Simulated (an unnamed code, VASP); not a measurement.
## One calculation of GaN, two programs

The input POSCAR:

```
GaN
1.0
    0.0560502360      2.1013100133      2.1013100133
    2.1013100133      0.0560502360      2.1013100133
    2.1013100133      2.1013100133      0.0560502360
Ga N
1 1
Direct
    0.0000000000      0.0000000000      0.0000000000
    0.5000000000      0.5000000000      0.5000000000
```

The input INCAR.step1:

```
PREC = Accurate ; ENCUT = 520
ISMEAR = -1 ; SIGMA = 0.02
LREAL = F ; LASPH = T
NELM = 150 ; LNONCOLLINEAR = T
MAGMOM = 0 0 0 0 0 0 ; LSORBIT = T
GGA_COMPAT = F ; NBANDS = 30
GGA = PE ; ALGO = Normal
EDIFF = 1E-4 ; LWAVE = T
LCHARG = F
```

INCAR.step2

```
PREC = Accurate ; ENCUT = 520
EDIFF = 1E-6 ; ISMEAR = -1
SIGMA = 0.02 ; LREAL = F
LASPH = T ; NELM = 150
ALGO = Normal ; ISIF = 2
LWAVE = F ; LCHARG = F
LNONCOLLINEAR = T ; MAGMOM = 0 0 0 0 0 0
LORBIT = 11 ; LSORBIT = T
GGA_COMPAT = F ; LORBMOM = T
METAGGA = R2SCAN ; LMIXTAU = T
NBANDS = 30 ; ISTART = 1
```

The input KPOINTS:

```
Automatic mesh
0
Gamma
  10 10 10
```

Input for the unnamed code:

```yaml
crystal:
  lattice:
    - [0.056050236, 2.1013100133, 2.1013100133]
    - [2.1013100133, 0.056050236, 2.1013100133]
    - [2.1013100133, 2.1013100133, 0.056050236]
  atoms:
    - { symbol: Ga, position: [0.0, 0.0, 0.0] }
    - { symbol: "N", position: [0.5, 0.5, 0.5] }
kpoints:
  mp_grid: { grid: [10, 10, 10] }
  band_path:
    path:
      - [0.0, 0.0, 0.0]
      - [0.5, 0.0, 0.5]
      - [0.625, 0.25, 0.625]
      - [0.375, 0.375, 0.75]
      - [0.5, 0.5, 0.5]
      - [0.5, 0.25, 0.75]
      - [0.208333, 0.208333, 0.354167]
      - [0.0, 0.5, 0.5]
    npoints: 1
hamiltonian:
  xc: r2scan
scf:
  occupations: { method: fermi_dirac, width: 0.02 }
  n_extra_bands: 8
magnetization:
  noncollinear: true
  spin_orbit: true
output:
  forces: true
  stress: true
  eigenvalues: true
  write_density: true
  write_potential: true
  elf: true
  volumetric_format: npy
```

Change from the starting cell: epitaxial_111 strain -3.0%.

Alike in both runs: task single point; functional r2SCAN; k mesh 10 × 10 × 10; occupations fermi-dirac, width 0.02 eV; non-collinear spin, spin-orbit coupling.

|  | VASP | unnamed code |
| --- | --- | --- |
| version | VASP 6.6.1 | unnamed code |
| potentials or method | VASP PAW PBE potentials, release 64 (Ga_d, N) | plane waves, PAW |
| plane-wave cutoff (eV) | 520 | 500 |
| valence electrons in the cell | 18 | 18 |

```tsv
	VASP	unnamed code	unnamed code less VASP
pressure (GPa)	15.6	14.0	-1.57
traceless stress, the component that is largest in VASP (GPa)	-6.96	-7.03	-0.070
```

VASP's potentials were made for PBE, not for r2SCAN.

Run times:

|  | unnamed code | VASP |
| --- | --- | --- |
| wall time | 19 s | not given |
| run on | 2 threads | 1 core |
| processor | AMD EPYC 7R13 (Zen 3) | Intel Xeon 8259CL |
| GPUs | 1 NVIDIA H100 GPU | none |
| launch command | not recorded | `mpirun -np 1 vasp_ncl > vasp.out` |

Each time is that of a single run on a shared host, so it is rough. A run may also have computed things that aren't shown. The unnamed code was a development build.
